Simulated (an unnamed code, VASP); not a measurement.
## One calculation of ZrO2, two programs

```
CELL_PARAMETERS angstrom
0.00000 2.68012 2.55415
2.68012 0.00000 2.55415
2.68012 2.68012 0.00000
ATOMIC_POSITIONS crystal
Zr 0.00000 0.00000 0.00000
O 0.25000 0.25000 0.25000
O 0.75000 0.75000 0.75000
```

Alike in both runs: task single point; functional PBE; k mesh 8 × 8 × 8; occupations gaussian, width 0.05 eV; no spin polarisation.

|  | VASP | unnamed code |
| --- | --- | --- |
| version | VASP 6.6.1 | unnamed code |
| potentials or method | VASP PAW PBE potentials, release 64 (Zr_sv, O), cutoff 600 eV | scalar-relativistic, plane waves, PAW |
| valence electrons in the cell | 24 | 24 |

```csv
,VASP,unnamed code,unnamed code less VASP
gap on the k mesh at the Fermi level (eV),2.53,2.53,+0.006
least direct gap on the mesh (eV),2.96,2.96,+0.006
pressure (GPa),-17.7,-17.7,+0.01
"traceless stress, the component that is largest in VASP (GPa)",12.04,12.05,+0.005
```

Time and hardware:

- unnamed code: 2.6 s of wall time on 1 thread of an Arm Neoverse V2, started by `dft run input.yaml --threads 1 --pin off --max-ram 2048MiB --backend cpu --events-out ev --progress --plain --runs-dir out`.

Each time is that of a single run on a host shared with other jobs, which can slow it. A time includes anything else that the run computed. The unnamed code was a development build.
